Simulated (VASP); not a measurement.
# WS2 in VASP: a series of runs

The runs below take WS2 through single point, with PBEsol.

All numbers are computed with VASP 6.6.1; they aren't measurements. Logs are shortened: lines on timing, memory, paths and dates and some standing lists are left out, and cuts for length are marked.

## Step 1: The cell of the first run

The cell holds a slab with vacuum, 9 atoms: a = 3.099 Å, b = 3.099 Å, c = 28.606 Å, α = 90.00°, β = 90.00°, γ = 120.00°.

## Step 2: Single point, PBEsol (biaxial strain in the a-b plane: -1.5 %)

Input file INCAR:

```
  PREC = Accurate
  ENCUT = 520
  EDIFF = 1E-7
  ISMEAR = 0
  SIGMA = 0.02
  LREAL = False
  LASPH = True
  NELM = 100
  ALGO = Normal
  ISIF = 2
  LWAVE = False
  LCHARG = True
  GGA = PS
  LELF = True
  LVHAR = True
  NBANDS = 49
```

Input file KPOINTS:

```
regular mesh
0
Gamma
  12 12 1
```

Input file POSCAR:

```
WS2
1.0
    3.0987508911      0.0000000000      0.0000000000
   -1.5493754456      2.6835969917      0.0000000000
    0.0000000000      0.0000000000     28.6059594457
W S
3 6
Direct
    0.6666666667      0.3333333333      0.6597120996
    0.3333333333      0.6666666667      0.8836408736
    0.3333333333      0.6666666667      0.4358250161
    0.6666666667      0.3333333333      0.9388976520
    0.6666666667      0.3333333333      0.4911237062
    0.3333333333      0.6666666667      0.7150064727
    0.6666666667      0.3333333333      0.8283423722
    0.6666666667      0.3333333333      0.3805680658
    0.3333333333      0.6666666667      0.6044177318
```

Potentials or basis: VASP PAW PBE potentials, release 64 (W_sv, S).

Launch:

```
cat potpaw_PBE.64/W_sv/POTCAR potpaw_PBE.64/S/POTCAR > POTCAR
mpirun -np 1 vasp_std > vasp.out
```

OUTCAR:

```text
PREC = Accurate
   ENCUT = 520
   EDIFF = 1E-7
   ISMEAR = 0
   LREAL = False
   LASPH = True
   NELM = 100
   ISIF = 2
   GGA = PS

 ion  position               nearest neighbor table
   1  0.667  0.333  0.660-   9 2.39   9 2.39   9 2.39   6 2.39   6 2.39   6 2.39
   2  0.333  0.667  0.884-   4 2.39   4 2.39   4 2.39   7 2.39   7 2.39   7 2.39
   3  0.333  0.667  0.436-   8 2.39   8 2.39   8 2.39   5 2.39   5 2.39   5 2.39
   4  0.667  0.333  0.939-   2 2.39   2 2.39   2 2.39
   5  0.667  0.333  0.491-   3 2.39   3 2.39   3 2.39
   6  0.333  0.667  0.715-   1 2.39   1 2.39   1 2.39
   7  0.667  0.333  0.828-   2 2.39   2 2.39   2 2.39
   8  0.667  0.333  0.381-   3 2.39   3 2.39   3 2.39
   9  0.333  0.667  0.604-   1 2.39   1 2.39   1 2.39

  LATTYP: Found a hexagonal cell.
 ALAT       =     3.0987508911
 C/A-ratio  =     9.2314485581

  Lattice vectors:

 A1 = (   3.0987508911,   0.0000000000,   0.0000000000)
 A2 = (  -1.5493754456,   2.6835969917,   0.0000000000)
 A3 = (   0.0000000000,   0.0000000000,  28.6059594457)

Analysis of symmetry for initial positions (statically):
=====================================================================
 Subroutine PRICEL returns:
 Original cell was already a primitive cell.

 Routine SETGRP: Setting up the symmetry group for a
 hexagonal supercell.

 Subroutine GETGRP returns: Found  6 space group operations
 (whereof  6 operations were pure point group operations)
 out of a pool of 24 trial point group operations.

The static configuration has the point symmetry C_3v.

Analysis of symmetry for dynamics (positions and initial velocities):
=====================================================================
 Subroutine PRICEL returns:
 Original cell was already a primitive cell.

 Routine SETGRP: Setting up the symmetry group for a
 hexagonal supercell.

 Subroutine GETGRP returns: Found  6 space group operations
 (whereof  6 operations were pure point group operations)
 out of a pool of 24 trial point group operations.

The dynamic configuration has the point symmetry C_3v.

 Subroutine INISYM returns: Found  6 space group operations
 (whereof  6 operations are pure point group operations),
 and found     1 'primitive' translations
[... 104 lines left out ...]
   LREAL  =      F    real-space projection
   EDIFFG = 0.1E-05   stopping-criterion for IOM
   NSW    =      0    number of steps for IOM
   IBRION =     -1    ionic relax: 0-MD 1-quasi-New 2-CG
   NFREE  =      0    steps in history (QN), initial steepest desc. (CG)
   ISIF   =      2    stress and relaxation
   ISYM   =      2    0-nonsym 1-usesym 2-fastsym
   POTIM  = 0.5000    time-step for ionic-motion
   TEBEG  =    0.0;   TEEND  =   0.0 temperature during run
   PSTRESS=    0.0 pullay stress
   NELECT =      78.0000    total number of electrons
   NUPDOWN=      -1.0000    fix difference up-down
   EMIN   =  10.00;   EMAX   =-10.00  energy-range for DOS
   EFERMI =   0.00;   METHOD = LEGACY
   ISMEAR =     0;   SIGMA  =   0.02  broadening in eV -4-tet -1-fermi 0-gaus
   EFERMI_NEDOS =   21; number of points for ismear=-14 and -15
   IALGO  =     38    algorithm
   IMIX   =      4    mixing-type and parameters
     AMIX     =   0.40;   BMIX     =  1.00
     AMIX_MAG =   1.60;   BMIX_MAG =  1.00
  volume/ion in A,a.u.               =      26.43       178.37
  Fermi-wavevector in a.u.,A,eV,Ry     =   1.128893  2.133299 17.339264  1.274400
  Thomas-Fermi vector in A             =   2.265585
   LORBIT       =      0    0 simple, 1 ext, 2 COOP (PROOUT), +10 PAW based schemes
   GGA     = PS    functional components
   LHFCALC =     F    Hartree Fock is set to
   AEXX    =    0.0000 exact exchange contribution
   IVDW    =     0    specifies the selected vdW correction
   LEPSILON=     F    determine dielectric tensor
   LRPA    =     F    only Hartree local field effects (RPA)
 non-spin polarized calculation
 Gauss-broadening in eV      SIGMA  =   0.02
  energy-cutoff  :      520.00
  volume of cell :      237.88
 maximum number of plane-waves:      6444
 NGX is ok and might be reduce to    24

 number of electron      77.9999999 magnetization

 Free energy of the ion-electron system (eV)
  ---------------------------------------------------
  ext. energy  EPLUGINS =         0.00000000
  ---------------------------------------------------
  free energy    TOTEN  =       -75.72712217 eV

  energy without entropy =      -75.72712217  energy(sigma->0) =      -75.72712217

 E-fermi :   2.9827     XC(G=0):  -7.7113

 val. band max:        2.8743807101   @ k =   0.0000   0.0000   0.0000
 cond. band min:       4.3112243794   @ k =   0.1667   0.1667   0.0000
 fundamental gap:      1.4368436694
 Fermi energy:         2.9826918565

 k-point     1 :       0.0000    0.0000    0.0000
  band No.  band energies     occupation
      1     -71.1927      2.00000
      2     -71.1913      2.00000
      3     -71.1912      2.00000
      4     -35.5123      2.00000
      5     -35.5110      2.00000
      6     -35.5110      2.00000
[... 977 lines left out ...]
     48       6.8656      0.00000
     49       8.4944      0.00000

------------------------ aborting loop because EDIFF is reached ----------------------------------------

  FORCE on cell =-STRESS in cart. coord.  units (eV):
  Direction    XX          YY          ZZ          XY          YZ          ZX
  --------------------------------------------------------------------------------------
  -------------------------------------------------------------------------------------
  Total        5.0023348      5.0023348      0.8024421     -0.0000000      0.0000000      0.0000000
  in kB       33.6916948     33.6916948      5.4046033     -0.0000000      0.0000000      0.0000000
  external PRESSURE =      24.2626643 kB  Pullay stress =       0.0000000 kB

 VOLUME and BASIS-vectors are now :
 -----------------------------------------------------------------------------
  energy-cutoff  :      520.00
  volume of cell :      237.88
      direct lattice vectors                 reciprocal lattice vectors
     3.098750891  0.000000000  0.000000000     0.322710678  0.186317097  0.000000000
    -1.549375446  2.683596992  0.000000000     0.000000000  0.372634193  0.000000000
     0.000000000  0.000000000 28.605959446     0.000000000  0.000000000  0.034957751

 POSITION                                       TOTAL-FORCE (eV/Angst)
 -----------------------------------------------------------------------------------
      1.54938      0.89453     18.87170        -0.000000     -0.000000      0.000071
     -0.00000      1.78906     25.27739        -0.000000      0.000000     -0.001002
     -0.00000      1.78906     12.46719         0.000000     -0.000000      0.000933
      1.54938      0.89453     26.85807         0.000000     -0.000000      0.096444
      1.54938      0.89453     14.04906         0.000000     -0.000000      0.097605
     -0.00000      1.78906     20.45345        -0.000000      0.000000      0.097405
      1.54938      0.89453     23.69553        -0.000000     -0.000000     -0.097818
      1.54938      0.89453     10.88651         0.000000      0.000000     -0.096328
     -0.00000      1.78906     17.28995         0.000000     -0.000000     -0.097309
 -----------------------------------------------------------------------------------
    total drift:                                0.000000     -0.000000      0.000004

  FREE ENERGIE OF THE ION-ELECTRON SYSTEM (eV)
  ---------------------------------------------------
  free  energy   TOTEN  =       -75.7271221684 eV

  energy  without entropy=      -75.7271221684  energy(sigma->0) =      -75.72712217
```

stdout:

```text
POSCAR found type information on POSCAR W S
 POSCAR found :  2 types and       9 ions
 scaLAPACK will be used
 -----------------------------------------------------------------------------
|                                                                             |
|                                                                             |
|     You enforced a specific xc type in the INCAR file but a different       |
|     I HOPE YOU KNOW WHAT YOU ARE DOING!                                     |
|                                                                             |
 -----------------------------------------------------------------------------

 LDA part: xc-table for (Slater+PW92), standard interpolation
 POSCAR, INCAR and KPOINTS ok, starting setup
 FFT: planning ... GRIDC
 FFT: planning ... GRID_SOFT
 FFT: planning ... GRID
 WAVECAR not read
 entering main loop
```

It took 5.8 min on 1 thread of Intel Xeon Platinum 8488C (Sapphire Rapids), shared host; peak memory 0.43 GiB.

Results:

- Free energy: -75.7271 eV
- Largest force: 0.098 eV/Å
- Band gap on the k mesh: 1.44 eV (least direct gap 2.12 eV)

Forces on the atoms (eV/Å):
```
W    0.000  0.000  0.000
W    0.000  0.000 -0.001
W    0.000  0.000  0.001
S    0.000  0.000  0.096
S    0.000  0.000  0.098
S    0.000  0.000  0.097
S    0.000  0.000 -0.098
S    0.000  0.000 -0.096
S    0.000  0.000 -0.097
```

Caveat: the cell differs from its parent crystal (biaxial strain in the a-b plane: -1.5 %); there is no dipole correction, which matters where the two faces differ; the PAW data sets were made with another functional, which shifts forces and pressure a little; spin-orbit coupling is left out, which moves the levels of the heavy elements.

## Step 3: Single point, PBEsol

Input file INCAR:

```
PREC = Accurate
ENCUT = 520
EDIFF = 1E-6
ISMEAR = 0
SIGMA = 0.02
LREAL = False
LASPH = True
NELM = 60
ALGO = Normal
ISIF = 2
LWAVE = False
LCHARG = False
GGA = PS
NBANDS = 49
```

Input file KPOINTS:

```
Automatic mesh
0
Gamma
  12 12 1
```

Input file POSCAR:

```
WS2
1.0
    3.0987508911      0.0000000000      0.0000000000
   -1.5493754456      2.6835969917      0.0000000000
    0.0000000000      0.0000000000     28.5736914731
W S
3 6
Direct
    0.6666666667      0.3333333333      0.6597253902
    0.3333333333      0.6666666667      0.8831981835
    0.3333333333      0.6666666667      0.4362544233
    0.6666666667      0.3333333333      0.9386413315
    0.6666666667      0.3333333333      0.4917406087
    0.3333333333      0.6666666667      0.7152069338
    0.6666666667      0.3333333333      0.8277119964
    0.6666666667      0.3333333333      0.3808112810
    0.3333333333      0.6666666667      0.6042438415
```

Potentials or basis: VASP PAW PBE potentials, release 64 (W_sv, S).

Launch:

```
cat potpaw_PBE.64/W_sv/POTCAR potpaw_PBE.64/S/POTCAR > POTCAR
mpirun -np 1 vasp_std > vasp.out
```

Run time: 6.1 min. Hardware: 1 thread of Intel Xeon Platinum 8488C (Sapphire Rapids), shared host; peak memory 0.43 GiB.

The run converged. Its results:

| Item | Value |
| --- | --- |
| Free energy | -75.7284 eV |
| Largest force | 0.023 eV/Å |
| Band gap on the k mesh | 1.42 eV (least direct gap 2.12 eV) |

Forces in eV/Å, atoms in the order of the input:
```
W    0.000  0.000  0.000
W    0.000  0.000  0.001
W    0.000  0.000 -0.001
S    0.000  0.000  0.023
S    0.000  0.000  0.022
S    0.000  0.000  0.022
S    0.000  0.000 -0.022
S    0.000  0.000 -0.023
S    0.000  0.000 -0.022
```

Levels at points of the mesh, in eV from the valence-band top:
```csv
k point,band 35,band 36,band 37,band 38,band 39,band 40,band 41,band 42,band 43,band 44
"(0.00, 0.00, 0.00)",-1.64,-1.64,-0.86,-0.36,0.00,2.88,2.88,2.88,2.88,2.89
"(0.50, 0.00, 0.00)",-1.29,-1.28,-1.25,-1.23,-1.22,3.01,3.02,3.03,3.15,3.29
```

Caveat: there is no dipole correction, which matters where the two faces differ; the PAW data sets were made with another functional, which shifts forces and pressure a little; spin-orbit coupling is left out, which moves the levels of the heavy elements.

## Step 4: Single point, PBEsol

This run uses another cell than the first one.

Input file INCAR:

```
  PREC = Accurate
  ENCUT = 520
  EDIFF = 1E-7
  ISMEAR = 0
  SIGMA = 0.02
  LREAL = F
  LASPH = T
  NELM = 80
  ALGO = Normal
  ISIF = 2
  LWAVE = F
  LCHARG = F
  GGA = PS
  NBANDS = 49
```

Input file KPOINTS:

```
regular mesh
0
Gamma
  12 12 1
```

Input file POSCAR:

```
WS2
1.0
    3.1459399910      0.0000000000      0.0000000000
   -1.5729699955      2.7244639510      0.0000000000
    0.0000000000      0.0000000000     28.3508022257
W S
3 6
Direct
    0.6666666667      0.3333333333      0.6597120996
    0.3333333333      0.6666666667      0.8836408736
    0.3333333333      0.6666666667      0.4358250161
    0.6666666667      0.3333333333      0.9388976520
    0.6666666667      0.3333333333      0.4911237062
    0.3333333333      0.6666666667      0.7150064727
    0.6666666667      0.3333333333      0.8283423722
    0.6666666667      0.3333333333      0.3805680658
    0.3333333333      0.6666666667      0.6044177318
```

Launch:

```
cat potpaw_PBE.64/W_sv/POTCAR potpaw_PBE.64/S/POTCAR > POTCAR
mpirun -np 1 vasp_std > vasp.out
```

It took 6.9 min on 1 thread of Intel Xeon Platinum 8488C (Sapphire Rapids), shared host; peak memory 0.43 GiB.

Results (log left out):

| Quantity | Value |
| --- | --- |
| Free energy | -75.8014 eV |
| Largest force | 0.023 eV/Å |
| Band gap on the k mesh | 1.34 eV (least direct gap 1.89 eV) |

Forces on the atoms (eV/Å):
```
W    0.000  0.000  0.000
W    0.000  0.000  0.001
W    0.000  0.000 -0.001
S    0.000  0.000  0.023
S    0.000  0.000  0.022
S    0.000  0.000  0.022
S    0.000  0.000 -0.022
S    0.000  0.000 -0.023
S    0.000  0.000 -0.022
```

Levels at points of the mesh, in eV from the valence-band top:
```
           k point  band 37  band 38  band 39  band 40  band 41  band 42
(0.00, 0.00, 0.00)    -0.81    -0.34     0.00     2.58     2.58     2.59
(0.50, 0.00, 0.00)    -1.43    -1.37    -1.34     2.60     2.61     2.62
```

Caveat: there is no dipole correction, which matters where the two faces differ; the PAW data sets were made with another functional, which shifts forces and pressure a little; spin-orbit coupling is left out, which moves the levels of the heavy elements.

## Step 5: Overview

| cell | gap on the mesh (eV) | largest force (eV/Å) |
| --- | --- | --- |
| a = 3.099, b = 3.099, c = 28.606 Å, angles 90.0, 90.0, 120.0°, 9 atoms, atomic positions A | 1.44 | 0.10 |
| a = 3.099, b = 3.099, c = 28.574 Å, angles 90.0, 90.0, 120.0°, 9 atoms, atomic positions B | 1.42 | 0.02 |
| a = 3.146, b = 3.146, c = 28.351 Å, angles 90.0, 90.0, 120.0°, 9 atoms, atomic positions A | 1.34 | 0.02 |

Alike in all rows: task single point; level PBEsol; potentials or basis VASP PAW PBE potentials, release 64 (W_sv, S); no spin polarisation; k mesh 12 × 12 × 1; cutoff (eV) 520; smearing gaussian 0.02 eV.

Caveats: there is no dipole correction, which matters where the two faces differ; the PAW data sets were made with another functional, which shifts forces and pressure a little; spin-orbit coupling is left out, which moves the levels of the heavy elements.

Absolute energies hang on the potentials; compare differences alone.
